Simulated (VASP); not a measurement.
The system is CsTaSb2.

```
Cs Ta Sb
1.0
     3.84907    0.00000    0.00000
    -1.92453    3.33339    0.00000
     0.00000    0.00000   17.22660
Cs Ta Sb
2 2 4
Direct
  0.33333 0.66667 0.75000
  0.66667 0.33333 0.25000
  0.00000 0.00000 0.50000
  0.00000 0.00000 0.00000
  0.33333 0.66667 0.41400
  0.66667 0.33333 0.91400
  0.66667 0.33333 0.58600
  0.33333 0.66667 0.08600
```

| Quantity | Value |
| --- | --- |
| Program | VASP 6.6.1 |
| Task | relaxation of cell and atoms |
| Functional | PBE |
| Potentials or basis | VASP PAW PBE potentials, release 64 (Cs_sv, Ta_pv, Sb) |
| Cutoff | 600 eV |
| k mesh | 6 × 6 × 1 |
| Occupations | gaussian, width 0.1 eV |
| Spin | no spin polarisation |

At the start: pressure 13.8 GPa; volume 27.63 Å³/atom.

How do energy, volume and symmetry change on relaxing?

Over 9 steps the energy falls by 213.6 meV/atom and the volume is 32.11 Å³/atom (+16.2 %); space group P6_3/mmc (No. 194, to 0.1 Å) before and after.

The path:
```csv
step,energy change (eV),largest force (eV/Å),pressure (GPa),volume (Å³)
1,0.0000,2.5297,13.80,221.02
2,-0.2775,1.3979,-6.89,306.19
3,-1.7011,0.0324,-0.40,259.81
4,-1.7030,0.0205,-0.13,258.65
5,-1.7029,0.0569,0.06,257.86
6,-1.7049,0.0535,0.06,257.58
7,-1.7081,0.0485,0.04,256.75
8,-1.7085,0.0471,0.04,256.38
9,-1.7086,0.0041,-0.14,256.85
```

Final structure:
```xyz
8
Lattice="4.0095 0.0000 0.0000 -2.0048 3.4723 0.0000 0.0000 0.0000 18.4484" Properties=species:S:1:pos:R:3 pbc="T T T"
Cs    0.0000    2.3149   13.8363
Cs    2.0048    1.1574    4.6121
Ta    4.0095    0.0000    9.2242
Ta    4.0095    0.0000    0.0000
Sb    0.0000    2.3149    7.5579
Sb    2.0048    1.1574   16.7821
Sb    2.0048    1.1574   10.8905
Sb    0.0000    2.3149    1.6663
```

Caveat: the k points lie up to 0.34 Å⁻¹ apart in the final cell, too coarse for converged energies and pressures of a metal; the volume moved by over 15 % at a fixed basis, so the end points are rough.

The PBE cell relaxation behind this (8 atoms in its input) took 4.7 min of wall time on one MPI rank of Intel Xeon 6975P-C (Granite Rapids). Launch command: `mpirun -np 1 vasp_std > vasp.out`. The host was shared with other jobs.
